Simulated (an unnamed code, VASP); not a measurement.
**AlPH in VASP and in the unnamed code**

```xyz
3
Lattice="3.9263 0.0000 0.0000 -1.9632 3.4003 0.0000 0.0000 0.0000 17.0088" Properties=species:S:1:pos:R:3 pbc="T T T"
Al    0.0000    2.2669    4.0088
P     1.9632    1.1334    4.0000
H     0.6544    1.8890    6.0788
```

Alike in both runs: task single point; functional PBE; dispersion D3(BJ); k mesh 9 × 9 × 1; occupations gaussian, width 0.05 eV; collinear spin.

|  | VASP | unnamed code |
| --- | --- | --- |
| version | VASP 6.6.1 | unnamed code |
| potentials or method | VASP PAW PBE potentials, release 64 (Al, P, H), cutoff 400 eV | scalar-relativistic, plane waves, PAW |
| valence electrons in the cell | 9 | 9 |

```csv
,VASP,unnamed code,unnamed code less VASP
gap on the k mesh at the Fermi level (eV),none,none,-
rms of the force components (eV/Å),0.540,0.541,+0.0007
net moment per atom (μB),0.32,0.32,0.000
size of the moment on the site where the two differ most (μB),0.23,0.43,+0.196
```

Site moments also hang on the region over which each program counts them. Atom by atom the forces differ by 0.001 eV/Å (rms over components). A gap of «none» marks a metal or a gap that the smearing closes. The unnamed code's warnings: stability check not made.

Run times:

|  | VASP | unnamed code |
| --- | --- | --- |
| wall time | not given | 42 s |
| run on | 1 core | 1 thread |
| processor | Intel Xeon 8259CL | Arm Neoverse N1 |
| launch command | `mpirun -np 1 vasp_std > vasp.out` | `dft run input.yaml --threads 1 --pin off --max-ram 3072MiB --backend cpu --events-out ev --progress --plain --runs-dir out` |

Each time is that of a single run on a shared host, so it is rough. A time includes anything else that the run computed. The unnamed code was a development build. These times show the scale of the cost.
